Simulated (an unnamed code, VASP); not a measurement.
# One calculation of KF, two programs

File INCAR:

```
SYSTEM = KF
PREC     = Accurate       ! precision mode
ENCUT    = 520            ! plane-wave cutoff, eV
EDIFF    = 1E-6           ! SCF threshold, eV
ISMEAR   = 0              ! smearing method
SIGMA    = 0.05           ! smearing width, eV
LREAL    = .FALSE.        ! projectors in reciprocal space
LASPH    = .TRUE.         ! aspherical terms in the spheres
NELM     = 60             ! most SCF steps
ALGO     = Normal         ! electronic algorithm
ISIF     = 2              ! what is computed and relaxed
LWAVE    = .FALSE.        ! write WAVECAR
LCHARG   = .TRUE.         ! write CHGCAR
GGA      = PE             ! functional
LELF     = .TRUE.         ! ELF
LVHAR    = .TRUE.       
NBANDS   = 15             ! bands
```

KPOINTS

```
Automatic mesh
0
G
  8 8 8
  0 0 0
```

Contents of POSCAR:

```
KF
1.0
    0.0000000000      2.7105354767      3.1171157982
    2.6156667350      0.0000000000      3.1171157982
    2.6156667350      2.7105354767      0.0000000000
K F
1 1
Direct
    0.0000000000      0.0000000000      0.0000000000
    0.5000000000      0.5000000000      0.5000000000
```

Input for the unnamed code:

```yaml
crystal:
  lattice:
    - [0.0, 2.7105354767, 3.1171157982]
    - [2.615666735, 0.0, 3.1171157982]
    - [2.615666735, 2.7105354767, 0.0]
  atoms:
    - { symbol: K, position: [0.0, 0.0, 0.0] }
    - { symbol: F, position: [0.5, 0.5, 0.5] }
basis:
  ecutwfc: 520.0
kpoints:
  mp_grid: { grid: [8, 8, 8] }
hamiltonian:
  xc: pbe
scf:
  occupations: { method: gaussian, width: 0.05 }
output:
  forces: true
  stress: true
  eigenvalues: true
```

Change from the starting cell: normal strain along x -0.0350, normal strain along z +0.1500.

Alike in both runs: task single point; functional PBE; k mesh 8 × 8 × 8; occupations gaussian, width 0.05 eV; no spin polarisation.

|  | VASP | unnamed code |
| --- | --- | --- |
| version | VASP 6.6.1 | unnamed code |
| potentials or method | VASP PAW PBE potentials, release 64 (K_sv, F) | scalar-relativistic, plane waves, PAW |
| plane-wave cutoff (eV) | 520 | 520 |
| valence electrons in the cell | 16 | 16 |

```tsv
	VASP	unnamed code	unnamed code less VASP
gap on the k mesh at the Fermi level (eV)	5.34	5.35	+0.014
least direct gap on the mesh (eV)	5.34	5.35	+0.014
pressure (GPa)	-1.1	-1.1	+0.01
traceless stress, the component that is largest in VASP (GPa)	-1.98	-1.87	+0.111
```

With one functional, cell and mesh, what is left measures potentials, basis and numerics.

How long it took:

|  | unnamed code | VASP |
| --- | --- | --- |
| wall time | 1.7 s | not given |
| run on | 1 thread | 1 core |
| processor | Intel Xeon 6975P-C (Granite Rapids) | Intel Xeon Platinum 8259CL (Skylake/Cascade Lake) |
| launch command | `dft run input.yaml --threads 1 --pin off --max-ram 2048MiB --backend cpu --events-out ev --progress --plain --runs-dir out` | `mpirun -np 1 vasp_std > vasp.out` |

Each time is that of a single run on a host shared with other jobs, which can slow it. A run may also have computed things that aren't shown. The unnamed code was a development build. These times show the scale of the cost.
